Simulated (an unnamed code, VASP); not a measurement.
Two plane-wave programs on WS2

The input INCAR:

```
SYSTEM = WS2
  PREC = Accurate
  ENCUT = 500
  EDIFF = 1E-6
  ISMEAR = 0
  SIGMA = 0.05
  LREAL = .FALSE.
  LASPH = .TRUE.
  NELM = 120
  ALGO = Normal
  ISIF = 2
  LWAVE = .FALSE.
  LCHARG = .FALSE.
  GGA = PS
  NBANDS = 20
  GGA_COMPAT = .FALSE.
```

File KPOINTS:

```
regular mesh
0
G
  12 12 2
  0 0 0
```

POSCAR

```
WS2
1.0
    3.1835163552      0.0000000000      0.0000000000
   -1.5917581776      2.7570060369      0.0000000000
    0.0000000000      0.0000000000     16.9505778900
W S
1 2
Direct
    0.3354493170      0.6853474590      0.0162426518
    0.6641701002      0.3064275215      0.8946687952
    0.6670472495      0.3415583528      0.0890885530
```

Input for the unnamed code:

```yaml
crystal:
  lattice:
    - [3.1835163552, 0.0, 0.0]
    - [-1.5917581776, 2.7570060369, 0.0]
    - [0.0, 0.0, 16.95057789]
  atoms:
    - { symbol: W, position: [0.335449317, 0.685347459, 0.0162426518] }
    - { symbol: S, position: [0.6641701002, 0.3064275215, 0.8946687952] }
    - { symbol: S, position: [0.6670472495, 0.3415583528, 0.089088553] }
basis:
  ecutwfc: 420
kpoints:
  mp_grid: { grid: [12, 12, 2] }
hamiltonian:
  xc: pbesol
scf:
  occupations: { method: gaussian, width: 0.05 }
output:
  forces: true
  stress: true
  eigenvalues: true
```

Change from the starting cell: all atoms moved at random (sigma 0.15 Å a component).

Alike in both runs: task single point; functional PBEsol; k mesh 12 × 12 × 2; occupations gaussian, width 0.05 eV; no spin polarisation.

|  | VASP | unnamed code |
| --- | --- | --- |
| version | VASP 6.6.1 | unnamed code |
| potentials or method | VASP PAW PBE potentials, release 64 (W_sv, S) | scalar-relativistic, plane waves, PAW |
| plane-wave cutoff (eV) | 500 | 420 |
| valence electrons in the cell | 26 | 26 |

```tsv
	VASP	unnamed code	unnamed code less VASP
gap on the k mesh at the Fermi level (eV)	none	none	-
rms of the force components (eV/Å)	3.767	3.736	-0.0312
```

VASP's potentials were made for PBE, not for PBEsol. Atom by atom the forces differ by 0.034 eV/Å (rms over components). A gap of «none» marks a metal or a gap that the smearing closes.

Neither program's run includes spin-orbit coupling.

Time and hardware:

|  | unnamed code | VASP |
| --- | --- | --- |
| wall time | 53 s | not given |
| run on | 1 thread | 1 core |
| processor | Intel Xeon at 2.5 GHz (Skylake/Cascade Lake) | virtual AMD Turin |
| launch command | `dft run input.yaml --threads 1 --pin off --max-ram 2560MiB --backend cpu --events-out ev --progress --plain --runs-dir out` | `mpirun -np 1 vasp_std > vasp.out` |

Each run was timed once on a shared host, so it is rough. A time includes anything else that the run computed. The unnamed code was a development build.
